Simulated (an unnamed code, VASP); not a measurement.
# Ta2N: VASP beside the unnamed code

```
Ta N
1.0
     2.97791    0.00000    0.00000
    -1.48896    2.57895    0.00000
     0.00000    0.00000    4.65594
Ta N
2 1
Direct
  0.66667 0.33333 0.74669
  0.33333 0.66667 0.25331
  0.00000 0.00000 0.00000
```

Alike in both runs: task single point; functional LDA; k mesh 18 × 18 × 10; occupations gaussian, width 0.15 eV; no spin polarisation.

|  | VASP | unnamed code |
| --- | --- | --- |
| version | VASP 6.6.1 | unnamed code |
| potentials or method | VASP PAW LDA potentials, release 64 (Ta_pv, N) | scalar-relativistic, plane waves, PAW |
| plane-wave cutoff (eV) | 520 | 520 |
| valence electrons in the cell | 27 | 31 |

VASP gave:

```
gap on the k mesh at the Fermi level (eV) : none
rms of the force components (eV/Å)        : 0.364
```

Task: What did the unnamed code give for the same quantities?

Result: gap on the k mesh at the Fermi level (eV): none; rms of the force components (eV/Å): 0.333.

The unnamed code warns that its potentials were made for another functional, while VASP's fit it. LDA's correlation is that of Perdew and Zunger in VASP and of Perdew and Wang (1992) in the unnamed code. Atom by atom the forces differ by 0.031 eV/Å (rms over components). A gap of «none» marks a metal or a gap that the smearing closes. VASP's potentials hold 27 valence electrons a cell and the unnamed code's 31, so a difference there can come from the potentials and not from the codes.

Neither program's run includes spin-orbit coupling.

How long it took:

- unnamed code: 18 s of wall time on 2 threads of an Arm Neoverse N1, started by `dft run input.yaml --threads 2 --pin off --max-ram 4096MiB --backend cpu --events-out ev --progress --plain --runs-dir out`.

Each run was timed once on a host shared with other jobs, which can slow it. A run may also have computed things that aren't shown. The unnamed code was a development build. These times show the scale of the cost.
